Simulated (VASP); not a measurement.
A run of VASP 6.6.1:

Contents of INCAR:

```
PREC = Accurate
ENCUT = 520
EDIFF = 1E-7
ISMEAR = -1
SIGMA = 0.03
LREAL = False
LASPH = True
NELM = 100
ALGO = Normal
ISIF = 2
LWAVE = False
LCHARG = False
GGA = CA
NBANDS = 13
```

Contents of KPOINTS:

```
regular mesh
0
Gamma
  12 12 12
```

Contents of POSCAR:

```
HfH2
1.0
   -1.7447774511      1.7447774511      2.1877442393
    1.7447774511     -1.7447774511      2.1877442393
    1.7447774511      1.7447774511     -2.1877442393
Hf H
1 2
Direct
    0.0000000000      0.0000000000      0.0000000000
    0.7500000000      0.2500000000      0.5000000000
    0.2500000000      0.7500000000      0.5000000000
```

Potentials or basis: VASP PAW LDA potentials, release 64 (Hf_pv, H).

The run is started by

```sh
$ cat potpaw_LDA.64/Hf_pv/POTCAR potpaw_LDA.64/H/POTCAR > POTCAR
$ mpirun -np 1 vasp_std > vasp.out
```

Hardware: 1 thread of Intel(R) Xeon(R) Platinum 8488C (Sapphire Rapids), on a shared host.

Task: How long does it take, and how much memory?

Result: Run time: 34 s on 1 thread of Intel(R) Xeon(R) Platinum 8488C (Sapphire Rapids), on a shared host, peak memory 0.18 GiB. Counts: scf iterations 14, k points 163.
